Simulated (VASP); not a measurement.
# W (Im-3m) in VASP: notebook

Runs on W. Level: r2SCAN. Tasks: single point.

Program: VASP 6.6.1. These are calculated values, not measurements. Logs are shortened: lines on timing, memory, paths and dates and some standing lists are left out, and cuts for length are marked.

### 1 The cell of the first run

The structure is cubic, space group Im-3m (No. 229). The conventional cell has a = 3.165 Å, b = 3.165 Å, c = 3.165 Å, α = 90.00°, β = 90.00°, γ = 90.00°. W (site symmetry m-3m) has 14 W at 2.74 to 3.16 Å within 3.6 Å.

### 2 Single point, r2SCAN

Input file POSCAR:

```
W
1.0
   -1.5823450000      1.5823450000      1.5823450000
    1.5823450000     -1.5823450000      1.5823450000
    1.5823450000      1.5823450000     -1.5823450000
W
1
Direct
    0.0000000000      0.0000000000      0.0000000000
```

Input file INCAR.step1:

```
PREC = Accurate ; ENCUT = 550
ISMEAR = 1 ; SIGMA = 0.1
LREAL = F ; LASPH = T
NELM = 120 ; NBANDS = 13
GGA = PE ; ALGO = Normal
EDIFF = 1E-5 ; LWAVE = T
LCHARG = F ; GGA_COMPAT = F
```

Input file INCAR.step2:

```
PREC = Accurate ; ENCUT = 550
EDIFF = 1E-6 ; ISMEAR = 1
SIGMA = 0.1 ; LREAL = F
LASPH = T ; NELM = 120
ALGO = Normal ; ISIF = 2
LWAVE = F ; LCHARG = T
METAGGA = R2SCAN ; LMIXTAU = T
LELF = T ; LVHAR = T
NBANDS = 13 ; ISTART = 1
GGA_COMPAT = F
```

Input file KPOINTS:

```
Automatic mesh
0
Gamma
  9 9 9
```

Potentials or basis: VASP PAW PBE potentials, release 64 (W_sv).

Command:

```sh
cat potpaw_PBE.64/W_sv/POTCAR > POTCAR
cp INCAR.step1 INCAR
mpirun -np 1 vasp_std > vasp.out
cp INCAR.step2 INCAR
mpirun -np 1 vasp_std > vasp.out
```

OUTCAR:

```text
PREC = Accurate
   ENCUT = 550
   EDIFF = 1E-6
   ISMEAR = 1
   LREAL = F
   LASPH = T
   NELM = 120
   ISIF = 2
   METAGGA = R2SCAN
   ISTART = 1

 ion  position               nearest neighbor table
   1  0.000  0.000  0.000-

  LATTYP: Found a body centered cubic cell.
 ALAT       =     3.1646900000

  Lattice vectors:

 A1 = (  -1.5823450000,   1.5823450000,   1.5823450000)
 A2 = (   1.5823450000,  -1.5823450000,   1.5823450000)
 A3 = (   1.5823450000,   1.5823450000,  -1.5823450000)

Analysis of symmetry for initial positions (statically):
=====================================================================
 Subroutine PRICEL returns:
 Original cell was already a primitive cell.

 Routine SETGRP: Setting up the symmetry group for a
 body centered cubic supercell.

 Subroutine GETGRP returns: Found 48 space group operations
 (whereof 48 operations were pure point group operations)
 out of a pool of 48 trial point group operations.

The static configuration has the point symmetry O_h .

Analysis of symmetry for dynamics (positions and initial velocities):
=====================================================================
 Subroutine PRICEL returns:
 Original cell was already a primitive cell.

 Routine SETGRP: Setting up the symmetry group for a
 body centered cubic supercell.

 Subroutine GETGRP returns: Found 48 space group operations
 (whereof 48 operations were pure point group operations)
 out of a pool of 48 trial point group operations.

The dynamic configuration has the point symmetry O_h .

 Subroutine INISYM returns: Found 48 space group operations
 (whereof 48 operations are pure point group operations),
 and found     1 'primitive' translations

----------------------------------------------------------------------------------------

                                     Primitive cell

  volume of cell :      15.8476

  direct lattice vectors                    reciprocal lattice vectors
    -1.582345000  1.582345000  1.582345000     0.000000000  0.315986716  0.315986716
     1.582345000 -1.582345000  1.582345000     0.315986716  0.000000000  0.315986716
     1.582345000  1.582345000 -1.582345000     0.315986716  0.315986716  0.000000000

  length of vectors
     2.740701935  2.740701935  2.740701935     0.446872699  0.446872699  0.446872699

[... 84 lines left out ...]
   ISIF   =      2    stress and relaxation
   ISYM   =      2    0-nonsym 1-usesym 2-fastsym
   POTIM  = 0.5000    time-step for ionic-motion
   TEBEG  =    0.0;   TEEND  =   0.0 temperature during run
   PSTRESS=    0.0 pullay stress
   NELECT =      14.0000    total number of electrons
   NUPDOWN=      -1.0000    fix difference up-down
   EMIN   =  10.00;   EMAX   =-10.00  energy-range for DOS
   EFERMI =   0.00;   METHOD = LEGACY
   ISMEAR =     1;   SIGMA  =   0.10  broadening in eV -4-tet -1-fermi 0-gaus
   EFERMI_NEDOS =   21; number of points for ismear=-14 and -15
   IALGO  =     38    algorithm
   IMIX   =      4    mixing-type and parameters
     AMIX     =   0.40;   BMIX     =  1.00
     AMIX_MAG =   1.60;   BMIX_MAG =  1.00
  volume/ion in A,a.u.               =      15.85       106.94
  Fermi-wavevector in a.u.,A,eV,Ry     =   1.570832  2.968442 33.572544  2.467512
  Thomas-Fermi vector in A             =   2.672506
   LORBIT       =      0    0 simple, 1 ext, 2 COOP (PROOUT), +10 PAW based schemes
   METAGGA = R2SCAN    functional components
   LHFCALC =     F    Hartree Fock is set to
   AEXX    =    0.0000 exact exchange contribution
   IVDW    =     0    specifies the selected vdW correction
   LEPSILON=     F    determine dielectric tensor
   LRPA    =     F    only Hartree local field effects (RPA)
 non-spin polarized calculation
 Methfessel and Paxton  Order N= 1 SIGMA  =   0.10
  energy-cutoff  :      550.00
  volume of cell :       15.85
 maximum number of plane-waves:       473
 NGX is ok and might be reduce to    24

 number of electron      14.0000002 magnetization

 Free energy of the ion-electron system (eV)
  ---------------------------------------------------
  ext. energy  EPLUGINS =         0.00000000
  ---------------------------------------------------
  free energy    TOTEN  =       -51.36230977 eV

  energy without entropy =      -51.36081862  energy(sigma->0) =      -51.36181272

 E-fermi :  11.3971     XC(G=0): -14.9630

 val. band max:       11.3854927217   @ k =   0.4444   0.0000   0.0000
 cond. band min:      11.4442431378   @ k =  -0.4444   0.4444   0.2222
 fundamental gap:      0.0587504161
 Fermi energy:        11.3971478525

 k-point     1 :       0.0000    0.0000    0.0000
  band No.  band energies     occupation
      1     -64.8323      2.00000
      2     -27.6898      2.00000
      3     -27.6898      2.00000
      4     -27.6898      2.00000
      5       1.1632      2.00000
      6      10.0058      2.00000
      7      10.0058      2.00000
      8      10.0058      2.00000
      9      13.8552      0.00000
     10      13.8552      0.00000
     11      26.5522      0.00000
     12      26.5522      0.00000
     13      26.5522      0.00000
[... 354 lines left out ...]
  band No.  band energies     occupation
      1     -64.6538      2.00000
      2     -28.9234      2.00000
      3     -28.3446      2.00000
      4     -27.9097      2.00000
      5       6.0490      2.00000
      6       8.4986      2.00000
      7       8.9708      2.00000
      8      12.3366     -0.00000
      9      15.9186      0.00000
     10      19.2614      0.00000
     11      21.9159      0.00000
     12      26.1339      0.00000
     13      28.5927      0.00000

 [... further k-points ...]

------------------------ aborting loop because EDIFF is reached ----------------------------------------

  FORCE on cell =-STRESS in cart. coord.  units (eV):
  Direction    XX          YY          ZZ          XY          YZ          ZX
  --------------------------------------------------------------------------------------
  -------------------------------------------------------------------------------------
  Total        0.2705694      0.2705694      0.2705694      0.0000000      0.0000000     -0.0000000
  in kB       27.3543077     27.3543077     27.3543077      0.0000000      0.0000000     -0.0000000
  external PRESSURE =      27.3543077 kB  Pullay stress =       0.0000000 kB

 VOLUME and BASIS-vectors are now :
 -----------------------------------------------------------------------------
  energy-cutoff  :      550.00
  volume of cell :       15.85
      direct lattice vectors                 reciprocal lattice vectors
    -1.582345000  1.582345000  1.582345000     0.000000000  0.315986716  0.315986716
     1.582345000 -1.582345000  1.582345000     0.315986716  0.000000000  0.315986716
     1.582345000  1.582345000 -1.582345000     0.315986716  0.315986716  0.000000000

 POSITION                                       TOTAL-FORCE (eV/Angst)
 -----------------------------------------------------------------------------------
      0.00000      0.00000      0.00000        -0.000000      0.000000     -0.000000
 -----------------------------------------------------------------------------------
    total drift:                                0.000000      0.000000      0.000000

  FREE ENERGIE OF THE ION-ELECTRON SYSTEM (eV)
  ---------------------------------------------------
  free  energy   TOTEN  =       -51.3623097657 eV

  energy  without entropy=      -51.3608186188  energy(sigma->0) =      -51.36181272
```

It took 24 s on 1 thread of Intel Xeon (Emerald Rapids), shared host; peak memory 0.14 GiB.

What came out:

```
Free energy            : -51.3623 eV
Pressure               : 2.7 GPa
Band gap on the k mesh : zero (bands 7 and 8 overlap by 5.42 eV)
```

Levels at points of the mesh, in eV from the Fermi level:
| k point | band 3 | band 4 | band 5 | band 6 | band 7 | band 8 | band 9 | band 10 | band 11 | band 12 |
| --- | --- | --- | --- | --- | --- | --- | --- | --- | --- | --- |
| (0.00, 0.00, 0.00) | -39.09 | -39.09 | -10.23 | -1.39 | -1.39 | -1.39 | 2.46 | 2.46 | 15.16 | 15.16 |

Caveat: the PAW data sets were made with another functional, which shifts forces and pressure a little; spin-orbit coupling is left out, which moves the levels of the heavy elements.

### 3 Single point, r2SCAN

POSCAR is that of step 2.

Input file INCAR.step1:

```
SYSTEM = W
ALGO = Normal
EDIFF = 1E-5
ENCUT = 550
GGA = PE
GGA_COMPAT = .False.
ISMEAR = 1
LASPH = .True.
LCHARG = .False.
LREAL = .False.
LWAVE = .True.
NBANDS = 13
NELM = 120
PREC = Accurate
SIGMA = 0.15
```

Input file INCAR.step2:

```
SYSTEM = W
ALGO = Normal
EDIFF = 1E-6
ENCUT = 550
GGA_COMPAT = .False.
ISIF = 2
ISMEAR = 1
ISTART = 1
LASPH = .True.
LCHARG = .False.
LMIXTAU = .True.
LREAL = .False.
LWAVE = .False.
METAGGA = R2SCAN
NBANDS = 13
NELM = 120
PREC = Accurate
SIGMA = 0.15
```

Input file KPOINTS:

```
k-points
0
Gamma
  9 9 9
  0 0 0
```

Potentials or basis: VASP PAW PBE potentials, release 64 (W_sv).

Command:

```sh
cat potpaw_PBE.64/W_sv/POTCAR > POTCAR
cp INCAR.step1 INCAR
mpirun -np 1 vasp_std > vasp.out
cp INCAR.step2 INCAR
mpirun -np 1 vasp_std > vasp.out
```

OUTCAR:

```text
SYSTEM = W
   EDIFF = 1E-6
   ENCUT = 550
   ISIF = 2
   ISMEAR = 1
   ISTART = 1
   LASPH = .True.
   LREAL = .False.
   METAGGA = R2SCAN
   NELM = 120
   PREC = Accurate

 ion  position               nearest neighbor table
   1  0.000  0.000  0.000-

  LATTYP: Found a body centered cubic cell.
 ALAT       =     3.1646900000

  Lattice vectors:

 A1 = (  -1.5823450000,   1.5823450000,   1.5823450000)
 A2 = (   1.5823450000,  -1.5823450000,   1.5823450000)
 A3 = (   1.5823450000,   1.5823450000,  -1.5823450000)

Analysis of symmetry for initial positions (statically):
=====================================================================
 Subroutine PRICEL returns:
 Original cell was already a primitive cell.

 Routine SETGRP: Setting up the symmetry group for a
 body centered cubic supercell.

 Subroutine GETGRP returns: Found 48 space group operations
 (whereof 48 operations were pure point group operations)
 out of a pool of 48 trial point group operations.

The static configuration has the point symmetry O_h .

Analysis of symmetry for dynamics (positions and initial velocities):
=====================================================================
 Subroutine PRICEL returns:
 Original cell was already a primitive cell.

 Routine SETGRP: Setting up the symmetry group for a
 body centered cubic supercell.

 Subroutine GETGRP returns: Found 48 space group operations
 (whereof 48 operations were pure point group operations)
 out of a pool of 48 trial point group operations.

The dynamic configuration has the point symmetry O_h .

 Subroutine INISYM returns: Found 48 space group operations
 (whereof 48 operations are pure point group operations),
 and found     1 'primitive' translations

----------------------------------------------------------------------------------------

                                     Primitive cell

  volume of cell :      15.8476
[... 113 lines left out ...]
   LHFCALC =     F    Hartree Fock is set to
   AEXX    =    0.0000 exact exchange contribution
   IVDW    =     0    specifies the selected vdW correction
   LEPSILON=     F    determine dielectric tensor
   LRPA    =     F    only Hartree local field effects (RPA)
 non-spin polarized calculation
 Methfessel and Paxton  Order N= 1 SIGMA  =   0.15
  energy-cutoff  :      550.00
  volume of cell :       15.85
 maximum number of plane-waves:       473
 NGX is ok and might be reduce to    24

 number of electron      14.0000002 magnetization

 Free energy of the ion-electron system (eV)
  ---------------------------------------------------
  ext. energy  EPLUGINS =         0.00000000
  ---------------------------------------------------
  free energy    TOTEN  =       -51.36325084 eV

  energy without entropy =      -51.35993288  energy(sigma->0) =      -51.36214485

 E-fermi :  11.3901     XC(G=0): -14.9627

 val. band max:       11.3857393049   @ k =   0.4444   0.0000   0.0000
 cond. band min:      11.4447492523   @ k =  -0.4444   0.4444   0.2222
 fundamental gap:      0.0590099474
 Fermi energy:        11.3900749353

 k-point     1 :       0.0000    0.0000    0.0000
  band No.  band energies     occupation
      1     -64.8302      2.00000
      2     -27.6880      2.00000
      3     -27.6880      2.00000
      4     -27.6880      2.00000
      5       1.1631      2.00000
      6      10.0068      2.00000
      7      10.0068      2.00000
      8      10.0068      2.00000
      9      13.8551     -0.00000
     10      13.8551     -0.00000
     11      26.5524      0.00000
     12      26.5524      0.00000
     13      26.5524      0.00000
[... 354 lines left out ...]
  band No.  band energies     occupation
      1     -64.6516      2.00000
      2     -28.9217      2.00000
      3     -28.3429      2.00000
      4     -27.9079      2.00000
      5       6.0491      2.00000
      6       8.4993      2.00000
      7       8.9708      2.00000
      8      12.3371     -0.00000
      9      15.9195      0.00000
     10      19.2624      0.00000
     11      21.9165      0.00000
     12      26.1346      0.00000
     13      28.5930      0.00000

 [... further k-points ...]

------------------------ aborting loop because EDIFF is reached ----------------------------------------

  FORCE on cell =-STRESS in cart. coord.  units (eV):
  Direction    XX          YY          ZZ          XY          YZ          ZX
  --------------------------------------------------------------------------------------
  -------------------------------------------------------------------------------------
  Total        0.2588566      0.2588566      0.2588566     -0.0000000      0.0000000     -0.0000000
  in kB       26.1701597     26.1701597     26.1701597     -0.0000000      0.0000000     -0.0000000
  external PRESSURE =      26.1701597 kB  Pullay stress =       0.0000000 kB

 VOLUME and BASIS-vectors are now :
 -----------------------------------------------------------------------------
  energy-cutoff  :      550.00
  volume of cell :       15.85
      direct lattice vectors                 reciprocal lattice vectors
    -1.582345000  1.582345000  1.582345000     0.000000000  0.315986716  0.315986716
     1.582345000 -1.582345000  1.582345000     0.315986716  0.000000000  0.315986716
     1.582345000  1.582345000 -1.582345000     0.315986716  0.315986716  0.000000000

 POSITION                                       TOTAL-FORCE (eV/Angst)
 -----------------------------------------------------------------------------------
      0.00000      0.00000      0.00000         0.000000      0.000000      0.000000
 -----------------------------------------------------------------------------------
    total drift:                                0.000000      0.000000     -0.000000

  FREE ENERGIE OF THE ION-ELECTRON SYSTEM (eV)
  ---------------------------------------------------
  free  energy   TOTEN  =       -51.3632508364 eV

  energy  without entropy=      -51.3599328787  energy(sigma->0) =      -51.36214485
```

OUTCAR.step1:

```text
SYSTEM = W
   EDIFF = 1E-5
   ENCUT = 550
   GGA = PE
   ISMEAR = 1
   LASPH = .True.
[... 601 lines left out ...]
 POSITION                                       TOTAL-FORCE (eV/Angst)
 -----------------------------------------------------------------------------------
      0.00000      0.00000      0.00000        -0.000000      0.000000      0.000000
 -----------------------------------------------------------------------------------
    total drift:                                0.000000      0.000000     -0.000000

  FREE ENERGIE OF THE ION-ELECTRON SYSTEM (eV)
  ---------------------------------------------------
  free  energy   TOTEN  =       -12.9602238786 eV

  energy  without entropy=      -12.9559361930  energy(sigma->0) =      -12.95879465
```

It took 31 s on 1 thread of Intel Xeon 8481C, shared host; peak memory 0.14 GiB.

What came out:

```
Free energy            : -51.3633 eV
Pressure               : 2.6 GPa
Band gap on the k mesh : zero (bands 7 and 8 overlap by 5.42 eV)
```

Caveat: the PAW data sets were made with another functional, which shifts forces and pressure a little; spin-orbit coupling is left out, which moves the levels of the heavy elements.

### 4 Single point, r2SCAN

POSCAR is that of step 3.

Input file INCAR.step1:

```
SYSTEM = W
PREC = Accurate ; ENCUT = 550
ISMEAR = 1 ; SIGMA = 0.25
LREAL = .FALSE. ; LASPH = .TRUE.
NELM = 120 ; NBANDS = 13
GGA = PE ; ALGO = Normal
EDIFF = 1E-5 ; LWAVE = .TRUE.
LCHARG = .FALSE. ; GGA_COMPAT = .FALSE.
```

Input file INCAR.step2:

```
SYSTEM = W
PREC = Accurate ; ENCUT = 550
EDIFF = 1E-6 ; ISMEAR = 1
SIGMA = 0.25 ; LREAL = .FALSE.
LASPH = .TRUE. ; NELM = 120
ALGO = Normal ; ISIF = 2
LWAVE = .FALSE. ; LCHARG = .TRUE.
METAGGA = R2SCAN ; LMIXTAU = .TRUE.
LELF = .TRUE. ; LVHAR = .TRUE.
NBANDS = 13 ; ISTART = 1
GGA_COMPAT = .FALSE.
```

Input file KPOINTS:

```
Automatic mesh
0
G
  9 9 9
  0 0 0
```

Command:

```sh
cat potpaw_PBE.64/W_sv/POTCAR > POTCAR
cp INCAR.step1 INCAR
mpirun -np 1 vasp_std > vasp.out
cp INCAR.step2 INCAR
mpirun -np 1 vasp_std > vasp.out
```

Wall time 26 s (1 thread of Intel Xeon 8481C, shared host); peak memory 0.15 GiB.

The run converged. Its results:

```yaml
Free_energy: -51.3658 eV
Pressure: 2.5 GPa
Band_gap_on_the_k_mesh: zero (bands 7 and 8 overlap by 5.42 eV)
```

Levels at points of the mesh, in eV from the Fermi level:
| k point | band 3 | band 4 | band 5 | band 6 | band 7 | band 8 | band 9 | band 10 | band 11 | band 12 |
| --- | --- | --- | --- | --- | --- | --- | --- | --- | --- | --- |
| (0.00, 0.00, 0.00) | -39.05 | -39.05 | -10.21 | -1.36 | -1.36 | -1.36 | 2.49 | 2.49 | 15.18 | 15.18 |

Caveat: the PAW data sets were made with another functional, which shifts forces and pressure a little; spin-orbit coupling is left out, which moves the levels of the heavy elements.

### 5 The runs side by side

| smearing | gap on the mesh (eV) | pressure (GPa) |
| --- | --- | --- |
| methfessel-paxton 0.1 eV | none | 2.7 |
| methfessel-paxton 0.15 eV | none | 2.6 |
| methfessel-paxton 0.25 eV | none | 2.5 |

Alike in all rows: task single point; level r2SCAN; potentials or basis VASP PAW PBE potentials, release 64 (W_sv); no spin polarisation; cell as given; k mesh 9 × 9 × 9; cutoff (eV) 550.

Caveats: the PAW data sets were made with another functional, which shifts forces and pressure a little; spin-orbit coupling is left out, which moves the levels of the heavy elements.

Total energies depend on the potentials used, so only differences within one code and one set of settings carry meaning.

The gap in the log of VASP goes by the Fermi energy; the results here count the filled bands.